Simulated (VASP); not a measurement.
Write the native input for VASP 6.6.1 that does the following.

* Task: relaxation of cell and atoms
* Functional: PBE
* Potentials or basis: VASP PAW PBE potentials, release 64 (Co)
* Cutoff: 600 eV
* k mesh: 18 × 18 × 6
* Occupations: gaussian, width 0.1 eV
* Spin: collinear spin, ferromagnetic start
* Starting moments: [1.86, 1.88, 1.86, 1.88] μB
* Target pressure: 3 GPa
* Dipole correction: no
* Further INCAR settings: ALGO = Normal; EDIFF = 1e-07; IBRION = 2; EDIFFG = -0.008; NSW = 70; ISIF = 3

The structure of Co lies in POSCAR:

```
Co
1.0
    2.4682079507      0.0000000000      0.0000000000
   -1.2341039754      2.1375307871      0.0000000000
    0.0000000000      0.0000000000      8.0173504414
Co
4
Direct
    0.0000000000      0.0000000000      0.0000000000
    0.3333333333      0.6666666667      0.2500000000
    0.0000000000      0.0000000000      0.5000000000
    0.6666666667      0.3333333333      0.7500000000
```

The input as run:

INCAR

```
ALGO     = Normal         # electronic algorithm
EDIFF    = 1E-7           # SCF threshold, eV
EDIFFG   = -0.008         # ionic threshold
ENCUT    = 600            # plane-wave cutoff, eV
GGA      = PE             # functional
GGA_COMPAT= False        
IBRION   = 2              # ionic algorithm
ISIF     = 3              # what is computed and relaxed
ISMEAR   = 0              # smearing method
ISPIN    = 2              # spin polarisation
KPAR     = 4            
LASPH    = True           # aspherical terms in the spheres
LCHARG   = False          # write CHGCAR
LMAXMIX  = 4              # l up to which the mixer works
LORBIT   = 11             # projections on sites
LREAL    = False          # projectors in reciprocal space
LWAVE    = False          # write WAVECAR
MAGMOM   = 1.86 1.88 1.86 1.88 # initial moments
NELM     = 200            # most SCF steps
NELMIN   = 4            
NSW      = 70             # ionic steps
PREC     = Accurate       # precision mode
PSTRESS  = 30.0         
SIGMA    = 0.1            # smearing width, eV
```

KPOINTS

```
k-points
0
Gamma
  18 18 6
```

Potentials or basis: VASP PAW PBE potentials, release 64 (Co).

Run with:

```console
$ cat potpaw_PBE.64/Co/POTCAR > POTCAR
$ mpirun -np 4 vasp_std > vasp.out
```

It gave:

The relaxed volume is 10.69 Å³/atom and the relaxed cell is a = 2.477 Å, b = 2.477 Å, c = 8.045 Å, α = 90.00°, β = 90.00°, γ = 120.00°. The space group after relaxing (to 0.1 Å) is P6_3/mmc (No. 194), the energy change on relaxing (the run minimises the enthalpy) is -3.1 meV/atom and the ionic steps are 3. The pressure after relaxing is 3.0 GPa. The net moment is 6.44 μB per cell and the site moments are Co +1.62, +1.64 (each value once) μB. The valence electrons inside the program's atomic spheres are Co 8.30.

Caveat: the cell is relaxed towards a set pressure, so the run minimises the enthalpy, not the energy.

It took 4 min on 4 MPI ranks on Oxide Virtual Turin-like Processor, with other jobs on the host, peak memory 0.36 GiB a rank.
